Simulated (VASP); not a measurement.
Write the native input for VASP 6.6.1 that does the following.

- Task: single point
- Functional: PBE
- Potentials or basis: VASP PAW PBE potentials, release 64 (Cd, Se)
- Cutoff: 500 eV
- k mesh: 6 × 6 × 2
- Occupations: gaussian, width 0.1 eV
- Spin: no spin polarisation
- Dipole correction: no
- Further INCAR settings: ALGO = Normal; EDIFF = 1e-06; NBANDS = 32

The structure of Cd3Se2 lies in POSCAR:

```
Cd3Se2
1.0
    4.1112815036      0.0000000000      0.0000000000
   -2.0556407518      3.5604742242      0.0000000000
    0.0000000000      0.0000000000      9.2567619751
Cd Se
3 2
Direct
    0.0000000000      0.0000000000      0.3534845571
    0.0000000000      0.0000000000      0.6465154429
    0.0000000000      0.0000000000      0.0000000000
    0.6666666667      0.3333333333      0.8212007189
    0.3333333333      0.6666666667      0.1787992811
```

The input as run:

INCAR

```
PREC = Accurate
ENCUT = 500
EDIFF = 1E-6
ISMEAR = 0
SIGMA = 0.1
LREAL = F
LASPH = T
NELM = 120
ALGO = Normal
ISIF = 2
LWAVE = F
LCHARG = F
GGA = PE
NBANDS = 32
GGA_COMPAT = F
```

KPOINTS

```
regular mesh
0
Gamma
  6 6 2
```

Potentials or basis: VASP PAW PBE potentials, release 64 (Cd, Se).

The run is started by

```console
$ cat potpaw_PBE.64/Cd/POTCAR potpaw_PBE.64/Se/POTCAR > POTCAR
$ mpirun -np 1 vasp_std > vasp.out
```

It gave:

| Property | Result |
| --- | --- |
| Pressure | 0.1 GPa |
| Largest force | 0.030 eV/Å |
| Band gap on the k mesh | zero (bands 24 and 25 overlap by 0.06 eV) |

Caveat: semilocal functionals underestimate gaps, and a narrow one can read as zero.

Wall time 60 s on 1 thread of Intel(R) Xeon(R) Processor (Emerald Rapids), with other jobs on the host, peak memory 0.24 GiB.
